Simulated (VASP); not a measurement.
# AlAu3 (Im-3m) in VASP: relaxation of cell and atoms with PBE

Aim: the relaxation of cell and atoms of AlAu3 with PBE.

Program: VASP 6.6.1. These are calculated values, not measurements. Logs are shortened: lines on timing, memory, paths and dates and some standing lists are left out, and cuts for length are marked.

**1. The cell of the first run**

It takes space group Im-3m (No. 229, cubic). Conventional cell: a = 5.400 Å, b = 5.400 Å, c = 5.400 Å, α = 90.00°, β = 90.00°, γ = 90.00°. Al (site symmetry m-3m) has 6 Au at 2.70 Å within 3.6 Å. Au (site symmetry 4/mmm) has 2 Al at 2.70 Å and 4 Au at 2.70 Å within 3.6 Å.

**2. Relaxation of cell and atoms, PBE**

The input, INCAR:

```
SYSTEM = AlAu3
PREC = Accurate ; ENCUT = 600
EDIFF = 1E-6 ; ISMEAR = 0
SIGMA = 0.1 ; LREAL = .False.
LASPH = .True. ; NELM = 100
ALGO = Fast ; ISIF = 3
LWAVE = .False. ; LCHARG = .False.
GGA = PE ; IBRION = 2
NSW = 100 ; EDIFFG = -0.01
```

The input, KPOINTS:

```
regular mesh
0
Gamma
  12 12 12
  0 0 0
```

The input, POSCAR:

```
AlAu3
1.0
   -2.6997890045      2.6997890045      2.6997890045
    2.6997890045     -2.6997890045      2.6997890045
    2.6997890045      2.6997890045     -2.6997890045
Al Au
1 3
Direct
    0.0000000000      0.0000000000      0.0000000000
    0.5000000000      0.5000000000      0.0000000000
    0.5000000000      0.0000000000      0.5000000000
    0.0000000000      0.5000000000      0.5000000000
```

Potentials or basis: VASP PAW PBE potentials, release 64 (Al, Au).

Command:

```console
$ cat potpaw_PBE.64/Al/POTCAR potpaw_PBE.64/Au/POTCAR > POTCAR
$ mpirun -np 1 vasp_std > vasp.out
```

OUTCAR:

```text
SYSTEM = AlAu3
   PREC = Accurate
   ENCUT = 600
   EDIFF = 1E-6
   ISMEAR = 0
   LREAL = .False.
   LASPH = .True.
   NELM = 100
   ISIF = 3
   GGA = PE
   IBRION = 2
   NSW = 100
   EDIFFG = -0.01

 ion  position               nearest neighbor table
   1  0.000  0.000  0.000-   2 2.70   3 2.70   4 2.70   4 2.70   3 2.70   2 2.70
   2  0.500  0.500  0.000-   1 2.70   3 2.70   4 2.70   3 2.70   4 2.70   1 2.70
   3  0.500  0.000  0.500-   1 2.70   2 2.70   4 2.70   2 2.70   1 2.70   4 2.70
   4  0.000  0.500  0.500-   1 2.70   2 2.70   3 2.70   1 2.70   2 2.70   3 2.70

  LATTYP: Found a body centered cubic cell.
 ALAT       =     5.3995780090

  Lattice vectors:

 A1 = (  -2.6997890045,   2.6997890045,   2.6997890045)
 A2 = (   2.6997890045,  -2.6997890045,   2.6997890045)
 A3 = (   2.6997890045,   2.6997890045,  -2.6997890045)

Analysis of symmetry for initial positions (statically):
=====================================================================
 Subroutine PRICEL returns:
 Original cell was already a primitive cell.

 Routine SETGRP: Setting up the symmetry group for a
 body centered cubic supercell.

 Subroutine GETGRP returns: Found 48 space group operations
 (whereof 48 operations were pure point group operations)
 out of a pool of 48 trial point group operations.

The static configuration has the point symmetry O_h .

Analysis of symmetry for dynamics (positions and initial velocities):
=====================================================================
 Subroutine PRICEL returns:
 Original cell was already a primitive cell.

 Routine SETGRP: Setting up the symmetry group for a
 body centered cubic supercell.

 Subroutine GETGRP returns: Found 48 space group operations
 (whereof 48 operations were pure point group operations)
 out of a pool of 48 trial point group operations.

The dynamic configuration has the point symmetry O_h .

 Subroutine INISYM returns: Found 48 space group operations
 (whereof 48 operations are pure point group operations),
 and found     1 'primitive' translations

----------------------------------------------------------------------------------------

                                     Primitive cell

  volume of cell :      78.7135

  direct lattice vectors                    reciprocal lattice vectors
    -2.699789004  2.699789004  2.699789004     0.000000000  0.185199658  0.185199658
     2.699789004 -2.699789004  2.699789004     0.185199658  0.000000000  0.185199658
     2.699789004  2.699789004 -2.699789004     0.185199658  0.185199658  0.000000000

  length of vectors
     4.676171726  4.676171726  4.676171726     0.261911868  0.261911868  0.261911868

  position of ions in fractional coordinates (direct lattice)
     0.000000000  0.000000000  0.000000000
     0.500000000  0.500000000  0.000000000
     0.500000000  0.000000000  0.500000000
     0.000000000  0.500000000  0.500000000

  ion indices of the primitive-cell ions
   primitive index   ion index
                 1           1
                 2           2
                 3           3
                 4           4

----------------------------------------------------------------------------------------

 KPOINTS: regular mesh

Automatic generation of k-mesh.
 Grid dimensions read from file:
 generate k-points for:   12   12   12

 Generating k-lattice:

  Cartesian coordinates                     Fractional coordinates (reciprocal lattice)
     0.000000000  0.015433305  0.015433305     0.083333333  0.000000000  0.000000000
     0.015433305  0.000000000  0.015433305     0.000000000  0.083333333  0.000000000
     0.015433305  0.015433305  0.000000000     0.000000000  0.000000000  0.083333333

  Length of vectors
     0.021825989  0.021825989  0.021825989

  Shift w.r.t. Gamma in fractional coordinates (k-lattice)
     0.000000000  0.000000000  0.000000000

 Subroutine IBZKPT returns following result:
 ===========================================

 Found     72 irreducible k-points:

 Following reciprocal coordinates:
            Coordinates               Weight
  0.000000  0.000000  0.000000      1.000000
  0.083333  0.000000  0.000000     12.000000
  0.166667  0.000000  0.000000     12.000000
  0.250000  0.000000  0.000000     12.000000
  0.333333  0.000000  0.000000     12.000000
  0.416667  0.000000  0.000000     12.000000
[... 16 lines left out ...]
  0.333333  0.083333  0.083333     24.000000
  0.416667  0.083333  0.083333     12.000000
 [... further k-points ...]
   k-points           NKPTS =     72   k-points in BZ     NKDIM =     72   number of bands    NBANDS=     22
   number of dos      NEDOS =    301   number of ions     NIONS =      4
   total plane-waves  NPLWV =  64000
   dimension x,y,z NGX =    40 NGY =   40 NGZ =   40
   dimension x,y,z NGXF=    80 NGYF=   80 NGZF=   80
   ions per type =               1   3
   NGX,Y,Z   is equivalent  to a cutoff of  14.22, 14.22, 14.22 a.u.
   NGXF,Y,Z  is equivalent  to a cutoff of  28.44, 28.44, 28.44 a.u.
 SYSTEM =  AlAu3
   PREC   = accura    normal or accurate (medium, high low for compatibility)
   ISTART =      0    job   : 0-new  1-cont  2-samecut
   ICHARG =      2    charge: 1-file 2-atom 10-const
   ISPIN  =      1    spin polarized calculation?
   LNONCOLLINEAR =      F non collinear calculations
   LSORBIT =      F    spin-orbit coupling
   LASPH  =      T    aspherical Exc in radial PAW
   ENCUT  =  600.0 eV  44.10 Ry    6.64 a.u.   9.34  9.34  9.34*2*pi/ulx,y,z
   NELM   =    100;   NELMIN=  2; NELMDL= -5     # of ELM steps
   EDIFF  = 0.1E-05   stopping-criterion for ELM
   LREAL  =      F    real-space projection
   EDIFFG = -.1E-01   stopping-criterion for IOM
   NSW    =    100    number of steps for IOM
   IBRION =      2    ionic relax: 0-MD 1-quasi-New 2-CG
   NFREE  =      1    steps in history (QN), initial steepest desc. (CG)
   ISIF   =      3    stress and relaxation
   ISYM   =      2    0-nonsym 1-usesym 2-fastsym
   POTIM  = 0.5000    time-step for ionic-motion
   TEBEG  =    0.0;   TEEND  =   0.0 temperature during run
   PSTRESS=    0.0 pullay stress
   NELECT =      36.0000    total number of electrons
   NUPDOWN=      -1.0000    fix difference up-down
   EMIN   =  10.00;   EMAX   =-10.00  energy-range for DOS
   EFERMI =   0.00;   METHOD = LEGACY
   ISMEAR =     0;   SIGMA  =   0.10  broadening in eV -4-tet -1-fermi 0-gaus
   EFERMI_NEDOS =   21; number of points for ismear=-14 and -15
   IALGO  =     68    algorithm
   IMIX   =      4    mixing-type and parameters
     AMIX     =   0.40;   BMIX     =  1.00
     AMIX_MAG =   1.60;   BMIX_MAG =  1.00
  volume/ion in A,a.u.               =      19.68       132.80
  Fermi-wavevector in a.u.,A,eV,Ry     =   1.261322  2.383552 21.645947  1.590932
  Thomas-Fermi vector in A             =   2.394787
   LORBIT       =      0    0 simple, 1 ext, 2 COOP (PROOUT), +10 PAW based schemes
   GGA     = PE    functional components
   LHFCALC =     F    Hartree Fock is set to
   AEXX    =    0.0000 exact exchange contribution
   IVDW    =     0    specifies the selected vdW correction
   LEPSILON=     F    determine dielectric tensor
   LRPA    =     F    only Hartree local field effects (RPA)
 conjugate gradient relaxation of ions
 non-spin polarized calculation
 RMM-DIIS sequential band-by-band and
 Gauss-broadening in eV      SIGMA  =   0.10
  energy-cutoff  :      600.00
  volume of cell :       78.71
 maximum number of plane-waves:      2659
 NGX is ok and might be reduce to    40
   NGX = 19   NGY = 19   NGZ = 19

--------------------------------------- Ionic step        1  -------------------------------------------

 number of electron      36.0000004 magnetization

 Free energy of the ion-electron system (eV)
  ---------------------------------------------------
  ext. energy  EPLUGINS =         0.00000000
  ---------------------------------------------------
  free energy    TOTEN  =       -13.62406502 eV

  energy without entropy =      -13.61710799  energy(sigma->0) =      -13.62058650

------------------------ aborting loop because EDIFF is reached ----------------------------------------

  FORCE on cell =-STRESS in cart. coord.  units (eV):
  Direction    XX          YY          ZZ          XY          YZ          ZX
  --------------------------------------------------------------------------------------
  -------------------------------------------------------------------------------------
  Total        0.0436923      0.0436923      0.0436923     -0.0000000      0.0000000     -0.0000000
  in kB        0.8893359      0.8893359      0.8893359     -0.0000000      0.0000000     -0.0000000
  external PRESSURE =       0.8893359 kB  Pullay stress =       0.0000000 kB
[... 61 lines left out ...]
  energy  without entropy=      -13.6170857450  energy(sigma->0) =      -13.62057235

--------------------------------------- Ionic step        3  -------------------------------------------

 number of electron      36.0000004 magnetization

 Free energy of the ion-electron system (eV)
  ---------------------------------------------------
  ext. energy  EPLUGINS =         0.00000000
  ---------------------------------------------------
  free energy    TOTEN  =       -13.62407742 eV

  energy without entropy =      -13.61711196  energy(sigma->0) =      -13.62059469

 E-fermi :   7.2829     XC(G=0): -11.1838

 val. band max:        7.2818775470   @ k =  -0.1667   0.1667   0.0833
 cond. band min:       7.2893037423   @ k =   0.2500   0.2500   0.0000
 fundamental gap:      0.0074261953
 Fermi energy:         7.2828733944

 k-point     1 :       0.0000    0.0000    0.0000
  band No.  band energies     occupation
      1      -1.9026      2.00000
      2       0.8220      2.00000
      3       0.8220      2.00000
      4       1.1257      2.00000
      5       1.1257      2.00000
      6       1.1257      2.00000
[... 574 lines left out ...]
      6       2.3520      2.00000
[... 14 lines left out ...]
     21      11.4521      0.00000
     22      13.2963      0.00000

 [... further k-points ...]

------------------------ aborting loop because EDIFF is reached ----------------------------------------

  FORCE on cell =-STRESS in cart. coord.  units (eV):
  Direction    XX          YY          ZZ          XY          YZ          ZX
  --------------------------------------------------------------------------------------
  -------------------------------------------------------------------------------------
  Total        0.0028314      0.0028314      0.0028314     -0.0000000     -0.0000000     -0.0000000
  in kB        0.0575921      0.0575921      0.0575921     -0.0000000     -0.0000000     -0.0000000
  external PRESSURE =       0.0575921 kB  Pullay stress =       0.0000000 kB
[... 19 lines left out ...]
  FREE ENERGIE OF THE ION-ELECTRON SYSTEM (eV)
  ---------------------------------------------------
  free  energy   TOTEN  =       -13.6240774154 eV

  energy  without entropy=      -13.6171119640  energy(sigma->0) =      -13.62059469

 reached required accuracy - stopping structural energy minimisation
```

Run time: 1.9 min. Hardware: 1 thread of Intel Xeon 6975P-C (Granite Rapids), shared host; peak memory 0.34 GiB.

What came out:

* Free energy: -13.6241 eV
* Relaxed volume: 19.69 Å³/atom
* Relaxed cell: a = 4.677 Å, b = 4.677 Å, c = 4.677 Å, α = 109.47°, β = 109.47°, γ = 109.47°
* Space group after relaxing (to 0.1 Å): Im-3m (No. 229)
* Energy gained by relaxing: 0.0 meV/atom
* Ionic steps: 3
* Pressure after relaxing: 0.0 GPa
* Band gap on the k mesh: zero (bands 18 and 19 overlap by 3.97 eV)

Final structure:
```cif
data_structure
_symmetry_space_group_name_H-M 'P 1'
_symmetry_Int_Tables_number 1
_cell_length_a 4.6772
_cell_length_b 4.6772
_cell_length_c 4.6772
_cell_angle_alpha 109.471
_cell_angle_beta 109.471
_cell_angle_gamma 109.471
_cell_volume 78.77
loop_
_atom_site_label
_atom_site_type_symbol
_atom_site_fract_x
_atom_site_fract_y
_atom_site_fract_z
_atom_site_occupancy
Al1 Al 0.00000 0.00000 0.00000 1
Au1 Au 0.50000 0.50000 0.00000 1
Au2 Au 0.50000 0.00000 0.50000 1
Au3 Au 0.00000 0.50000 0.50000 1
```

Levels at points of the mesh, in eV from the Fermi level:
```
           k point  band 15  band 16  band 17  band 18  band 19  band 20  band 21  band 22
(0.00, 0.00, 0.00)    -2.72    -1.02     0.85     0.85     0.85     3.12     3.12     3.12
(0.50, 0.00, 0.00)    -3.36    -3.07    -2.94    -0.35     1.31     1.89     2.28     5.84
(0.50, 0.50, 0.50)    -2.72    -2.29    -2.29    -2.29     0.43     0.43     0.63     6.22
```

Caveat: spin-orbit coupling is left out, which moves the levels of the heavy elements.
